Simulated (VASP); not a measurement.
## Si16O (a cell with a defect): single point with PBE

The system is Si16O (a cell with a defect).

```
CELL_PARAMETERS angstrom
0.00000 5.43000 5.43000
5.43000 0.00000 5.43000
5.43000 5.43000 0.00000
ATOMIC_POSITIONS crystal
Si 0.01215 0.99171 0.99886
Si 0.17358 0.07434 0.12620
Si 0.96899 0.02413 0.47632
Si 0.08179 0.14214 0.60278
Si 0.98631 0.50006 0.97603
Si 0.10183 0.61831 0.12253
Si 0.95992 0.52373 0.51625
Si 0.14768 0.63464 0.59175
Si 0.55362 0.99498 0.94968
Si 0.63478 0.12994 0.09924
Si 0.43227 0.98582 0.49527
Si 0.60704 0.09369 0.60191
Si 0.51044 0.51808 0.98978
Si 0.59500 0.63472 0.13180
Si 0.55001 0.44771 0.49695
Si 0.58718 0.61597 0.64812
O 0.29669 0.78808 0.30407
```

```yaml
Program: VASP 6.6.1
Task: single point
Functional: PBE
Potentials_or_basis: VASP PAW PBE potentials, release 64 (Si, O)
Cutoff: 520 eV
k_mesh: 2 × 2 × 2
Occupations: fermi-dirac, width 0.02 eV
Spin: collinear spin, zero start
Starting_moments: "[0.0, 0.0, 0.0, 0.0, 0.0, 0.0, 0.0, 0.0, 0.0, 0.0, 0.0, 0.0, 0.0, 0.0, 0.0, 0.0, 0.0] μB"
```

| Property | Result |
| --- | --- |
| Pressure | 2.7 GPa |
| Largest force | 3.868 eV/Å |
| Band gap on the k mesh | zero (filled and empty bands overlap) |
| Net moment | 0.00 μB per cell |
| Valence electrons inside the program's atomic spheres | Si 1.66, 1.62, 1.71, 1.64, 1.59, 1.72, 1.67, 1.74, 1.68, 1.73 (each value once); O 4.98 |

Forces on the atoms (eV/Å):
```
Si  -0.504 -0.824 -0.039
Si  -0.663 -0.569  0.263
Si   0.386 -0.133 -1.368
Si   2.545  0.469 -0.274
Si   0.123  1.022  0.396
Si  -0.041  0.661  0.271
Si  -1.306  0.028  0.722
Si  -0.683 -0.539  0.289
Si   0.677 -0.425 -0.082
Si   0.856  0.586 -0.059
Si  -1.194  0.967  2.334
Si  -0.382 -0.631 -0.188
Si  -0.164 -0.497 -3.833
Si   1.471  1.203  0.875
Si   0.287 -0.387 -0.999
Si  -1.131 -1.025  1.397
O   -0.278  0.093  0.296
```

Stress tensor (GPa, compression positive):
```
3.66 1.66 0.53
1.66 2.92 0.66
0.53 0.66 1.56
```

Levels at points of the mesh, in eV from the Fermi level:
Spin up:
```
           k point  band 32  band 33  band 34  band 35  band 36  band 37  band 38  band 39
(0.00, 0.00, 0.00)    -0.61    -0.44    -0.24     0.02     0.26     0.56     0.61     0.73
(0.50, 0.00, 0.00)    -1.36    -1.22    -0.86    -0.58     0.64     0.74     1.07     1.44
(0.00, 0.50, 0.00)    -1.36    -1.08    -0.69    -0.59     0.56     1.01     1.06     1.25
(0.00, 0.00, 0.50)    -1.35    -0.96    -0.72    -0.57     0.74     0.95     1.21     1.26
(0.50, 0.50, 0.50)    -0.84    -0.63    -0.52    -0.23    -0.02     0.93     1.00     1.16
(0.50, 0.50, 0.00)    -1.62    -1.50    -1.05    -0.90     0.49     1.09     1.10     1.84
(0.00, 0.50, 0.50)    -1.49    -1.42    -1.06    -0.98     0.36     0.92     1.25     1.82
(0.50, 0.00, 0.50)    -1.62    -1.33    -1.15    -0.78     0.40     1.02     1.17     1.96
```
Spin down:
| k point | band 31 | band 32 | band 33 | band 34 | band 35 | band 36 | band 37 | band 38 | band 39 | band 40 |
| --- | --- | --- | --- | --- | --- | --- | --- | --- | --- | --- |
| (0.00, 0.00, 0.00) | -0.99 | -0.61 | -0.44 | -0.24 | 0.02 | 0.26 | 0.56 | 0.61 | 0.73 | 0.84 |
| (0.50, 0.00, 0.00) | -1.42 | -1.36 | -1.22 | -0.86 | -0.58 | 0.64 | 0.74 | 1.07 | 1.44 | 1.53 |
| (0.00, 0.50, 0.00) | -1.43 | -1.36 | -1.08 | -0.69 | -0.59 | 0.56 | 1.01 | 1.06 | 1.25 | 1.40 |
| (0.00, 0.00, 0.50) | -1.53 | -1.35 | -0.96 | -0.72 | -0.57 | 0.74 | 0.95 | 1.21 | 1.26 | 1.52 |
| (0.50, 0.50, 0.50) | -1.65 | -0.84 | -0.63 | -0.52 | -0.23 | -0.02 | 0.93 | 1.00 | 1.16 | 1.44 |
| (0.50, 0.50, 0.00) | -1.75 | -1.62 | -1.50 | -1.05 | -0.90 | 0.49 | 1.09 | 1.10 | 1.84 | 2.03 |
| (0.00, 0.50, 0.50) | -1.80 | -1.49 | -1.42 | -1.06 | -0.98 | 0.36 | 0.92 | 1.25 | 1.82 | 2.19 |
| (0.50, 0.00, 0.50) | -1.76 | -1.62 | -1.33 | -1.15 | -0.78 | 0.40 | 1.02 | 1.17 | 1.96 | 2.03 |

Run time: 5.3 min on 1 thread of Intel(R) Xeon(R) 6975P-C (Granite Rapids), with other jobs on the host, peak memory 0.71 GiB.

Caveat: the k points lie up to 0.50 Å⁻¹ apart.
